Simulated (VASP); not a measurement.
# Te (P-1) in VASP: notebook, part 2 of 2

VASP 6.6.1. The steps go on from the part before.

**3. Single point, r2SCAN**

POSCAR reads:

```
Te
1.0
    2.2857050000      1.3084100000      1.7231440000
   -2.2642260000      1.2957370000      1.7038320000
   -0.0002360000     -2.6597710000      1.7572810000
Te
1
Direct
    0.5014310000      0.4938640000      0.5031630000
```

INCAR.step1 reads:

```
SYSTEM = Te
ALGO = Normal ; EDIFF = 1E-4
ENCUT = 520 ; GGA = PE
ISMEAR = 1 ; LASPH = .True.
LCHARG = .False. ; LREAL = .False.
LWAVE = .True. ; NBANDS = 9
NELM = 100 ; PREC = Accurate
SIGMA = 0.1
```

INCAR.step2 reads:

```
SYSTEM = Te
ALGO = Normal ; EDIFF = 1E-6
ENCUT = 520 ; ISIF = 2
ISMEAR = 1 ; ISTART = 1
LASPH = .True. ; LCHARG = .True.
LELF = .True. ; LMIXTAU = .True.
LREAL = .False. ; LVHAR = .True.
LWAVE = .False. ; METAGGA = R2SCAN
NBANDS = 9 ; NELM = 100
PREC = Accurate ; SIGMA = 0.1
```

KPOINTS reads:

```
k-points
0
Gamma
  12 12 11
  0 0 0
```

Potentials or basis: VASP PAW PBE potentials, release 64 (Te).

Command:

```console
cat potpaw_PBE.64/Te/POTCAR > POTCAR
cp INCAR.step1 INCAR
mpirun -np 1 vasp_std > vasp.out
cp INCAR.step2 INCAR
mpirun -np 1 vasp_std > vasp.out
```

OUTCAR:

```text
SYSTEM = Te
   EDIFF = 1E-6
   ENCUT = 520
   ISIF = 2
   ISMEAR = 1
   ISTART = 1
   LASPH = .True.
   LREAL = .False.
   METAGGA = R2SCAN
   NELM = 100
   PREC = Accurate

 ion  position               nearest neighbor table
   1  0.501  0.494  0.503-

  LATTYP: Found a triclinic cell.
 ALAT       =     4.3775453490
 B/A-ratio  =     0.7189686335
 C/A-ratio  =     1.0412024223
 COS(alpha) =     0.0063775621
 COS(beta)  =     0.5365565317
 COS(gamma) =     0.6861207785

  Lattice vectors:

 A1 = (  -2.2854690000,   1.3513610000,  -3.4804250000)
 A2 = (  -2.2857050000,  -1.3084100000,  -1.7231440000)
 A3 = (  -2.2639900000,   3.9555080000,  -0.0534490000)

Analysis of symmetry for initial positions (statically):
=====================================================================
 Subroutine PRICEL returns:
 Original cell was already a primitive cell.

 Routine SETGRP: Setting up the symmetry group for a
 triclinic supercell.

 Subroutine GETGRP returns: Found  2 space group operations
 (whereof  1 operations were pure point group operations)
 out of a pool of  2 trial point group operations.

The static configuration has the point symmetry C_1 .
 The point group associated with its full space group is S_2 .

Analysis of symmetry for dynamics (positions and initial velocities):
=====================================================================
 Subroutine PRICEL returns:
 Original cell was already a primitive cell.

 Routine SETGRP: Setting up the symmetry group for a
 triclinic supercell.

 Subroutine GETGRP returns: Found  2 space group operations
 (whereof  1 operations were pure point group operations)
 out of a pool of  2 trial point group operations.

The dynamic configuration has the point symmetry C_1 .
 The point group associated with its full space group is S_2 .

 Subroutine INISYM returns: Found  2 space group operations
 (whereof  1 operations are pure point group operations),
 and found     1 'primitive' translations
[... 115 lines left out ...]
  Fermi-wavevector in a.u.,A,eV,Ry     =   0.945490  1.786717 12.162945  0.893951
  Thomas-Fermi vector in A             =   2.073396
   LORBIT       =      0    0 simple, 1 ext, 2 COOP (PROOUT), +10 PAW based schemes
   METAGGA = R2SCAN    functional components
   LHFCALC =     F    Hartree Fock is set to
   AEXX    =    0.0000 exact exchange contribution
   IVDW    =     0    specifies the selected vdW correction
   LEPSILON=     F    determine dielectric tensor
   LRPA    =     F    only Hartree local field effects (RPA)
 non-spin polarized calculation
 Methfessel and Paxton  Order N= 1 SIGMA  =   0.10
  energy-cutoff  :      520.00
  volume of cell :       31.15
 maximum number of plane-waves:       855
   NGX = 11   NGY = 11   NGZ = 11

 number of electron       6.0000000 magnetization

 Free energy of the ion-electron system (eV)
  ---------------------------------------------------
  ext. energy  EPLUGINS =         0.00000000
  ---------------------------------------------------
  free energy    TOTEN  =       -25.32117262 eV

  energy without entropy =      -25.32102274  energy(sigma->0) =      -25.32112266

 E-fermi :   6.9919     XC(G=0):  -9.9715

 val. band max:        6.9909147105   @ k =  -0.3333   0.1667   0.0000
 cond. band min:       6.9966030915   @ k =  -0.0833  -0.1667   0.3636
 fundamental gap:      0.0056883810
 Fermi energy:         6.9918540964

 k-point     1 :       0.0000    0.0000    0.0000
  band No.  band energies     occupation
      1      -7.6207      2.00000
      2       7.9246     -0.00000
      3       8.3429     -0.00000
      4       8.6785     -0.00000
      5      13.1877      0.00000
      6      13.4114      0.00000
      7      14.5186      0.00000
      8      25.1092      0.00000
      9      25.3348      0.00000
[... 265 lines left out ...]
 k-point    24 :       0.3333    0.1667   -0.0000
  band No.  band energies     occupation
      1      -5.8836      2.00000
      2       2.1720      2.00000
      3       6.5249      2.00000
      4       9.4092      0.00000
      5      15.0551      0.00000
      6      16.1797      0.00000
      7      19.1009      0.00000
      8      19.5835      0.00000
      9      20.7471      0.00000

 [... further k-points ...]

------------------------ aborting loop because EDIFF is reached ----------------------------------------

  FORCE on cell =-STRESS in cart. coord.  units (eV):
  Direction    XX          YY          ZZ          XY          YZ          ZX
  --------------------------------------------------------------------------------------
  -------------------------------------------------------------------------------------
  Total        0.4791182      0.3661390      0.4562034     -0.0510884      0.0710083     -0.0628863
  in kB       24.6461025     18.8343902     23.4673545     -2.6280156      3.6527049     -3.2349057
  external PRESSURE =      22.3159491 kB  Pullay stress =       0.0000000 kB

 VOLUME and BASIS-vectors are now :
 -----------------------------------------------------------------------------
  energy-cutoff  :      520.00
  volume of cell :       31.15
      direct lattice vectors                 reciprocal lattice vectors
     2.285705000  1.308410000  1.723144000     0.218607032  0.127735648  0.193366436
    -2.264226000  1.295737000  1.703832000    -0.220971222  0.128973469  0.195180932
    -0.000236000 -2.659771000  1.757281000    -0.000110145 -0.250304897  0.190206500

 POSITION                                       TOTAL-FORCE (eV/Angst)
 -----------------------------------------------------------------------------------
      0.02778     -0.04230      2.58970         0.000000      0.000000      0.000000
 -----------------------------------------------------------------------------------
    total drift:                               -0.000000     -0.000000      0.000000

  FREE ENERGIE OF THE ION-ELECTRON SYSTEM (eV)
  ---------------------------------------------------
  free  energy   TOTEN  =       -25.3211726218 eV

  energy  without entropy=      -25.3210227430  energy(sigma->0) =      -25.32112266
```

OUTCAR.step1:

```text
SYSTEM = Te
   EDIFF = 1E-4
   ENCUT = 520
   GGA = PE
   ISMEAR = 1
   LASPH = .True.
[... 512 lines left out ...]
 -----------------------------------------------------------------------------------
      0.02778     -0.04230      2.58970        -0.000000      0.000000      0.000000
 -----------------------------------------------------------------------------------
    total drift:                               -0.000000     -0.000000      0.000000

  FREE ENERGIE OF THE ION-ELECTRON SYSTEM (eV)
  ---------------------------------------------------
  free  energy   TOTEN  =        -3.0826031593 eV

  energy  without entropy=       -3.0823733841  energy(sigma->0) =       -3.08252657
```

Wall time 3.4 min (1 thread of AMD EPYC 9R45 (Zen 5), shared host); peak memory 0.29 GiB.

Results:

* Free energy: -25.3212 eV
* Pressure: 2.2 GPa
* Band gap on the k mesh: zero (bands 3 and 4 overlap by 5.52 eV)

Levels at points of the mesh, in eV from the Fermi level:
| k point | band 1 | band 2 | band 3 | band 4 | band 5 | band 6 | band 7 |
| --- | --- | --- | --- | --- | --- | --- | --- |
| (0.00, 0.00, 0.00) | -14.61 | 0.93 | 1.35 | 1.69 | 6.20 | 6.42 | 7.53 |
| (0.50, 0.00, 0.00) | -12.61 | -6.65 | 2.51 | 3.13 | 8.05 | 10.04 | 10.49 |
| (0.00, 0.50, 0.00) | -12.48 | -6.70 | 2.58 | 2.98 | 8.09 | 9.96 | 10.38 |
| (0.50, 0.50, 0.00) | -10.39 | -5.24 | -4.62 | 2.24 | 4.13 | 11.29 | 12.61 |

Caveat: the PAW data sets were made with another functional, which shifts forces and pressure a little; spin-orbit coupling is left out, which moves the levels of the heavy elements.

The gap in the log of VASP goes by the Fermi energy; the results here count the filled bands.